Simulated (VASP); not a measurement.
Set up this calculation in VASP 6.6.1, as the native input.

- Task: single point
- Functional: PBE
- Potentials or basis: VASP PAW PBE potentials, release 64 (Br)
- Cutoff: 500 eV
- k mesh: 19 × 19 × 19
- Occupations: fermi-dirac, width 0.05 eV
- Spin: no spin polarisation
- Dipole correction: no
- Further INCAR settings: ALGO = Normal; EDIFF = 1e-06; NBANDS = 10

The structure of Br lies in POSCAR:

```
Br
1.0
   -1.3959852049      1.3959852049      1.3959852049
    1.3959852049     -1.3959852049      1.3959852049
    1.3959852049      1.3959852049     -1.3959852049
Br
1
Direct
    0.0000000000      0.0000000000      0.0000000000
```

One way to write it, as run:

INCAR

```
PREC     = Accurate       # precision mode
ENCUT    = 500            # plane-wave cutoff, eV
EDIFF    = 1E-6           # SCF threshold, eV
ISMEAR   = -1             # smearing method
SIGMA    = 0.05           # smearing width, eV
LREAL    = False          # projectors in reciprocal space
LASPH    = True           # aspherical terms in the spheres
NELM     = 120            # most SCF steps
ALGO     = Normal         # electronic algorithm
ISIF     = 2              # what is computed and relaxed
LWAVE    = False          # write WAVECAR
LCHARG   = True           # write CHGCAR
GGA      = PE             # functional
LELF     = True           # ELF
LVHAR    = True         
NBANDS   = 10             # bands
GGA_COMPAT= False
```

KPOINTS

```
regular mesh
0
Gamma
  19 19 19
```

Potentials or basis: VASP PAW PBE potentials, release 64 (Br).

Launch:

```bash
$ cat potpaw_PBE.64/Br/POTCAR > POTCAR
$ mpirun -np 1 vasp_std > vasp.out
```

Results of the run:

* Pressure: 230.6 GPa
* Band gap on the k mesh: zero (an odd number of electrons rules out a gap without spin polarisation)

Caveat: the cell stands under pressure; an odd number of electrons without spin polarisation forces a metal; a magnetic or distorted state may lie lower.

It took 18 s on 1 thread of Intel Xeon 8481C, with other jobs on the host, peak memory 0.13 GiB.
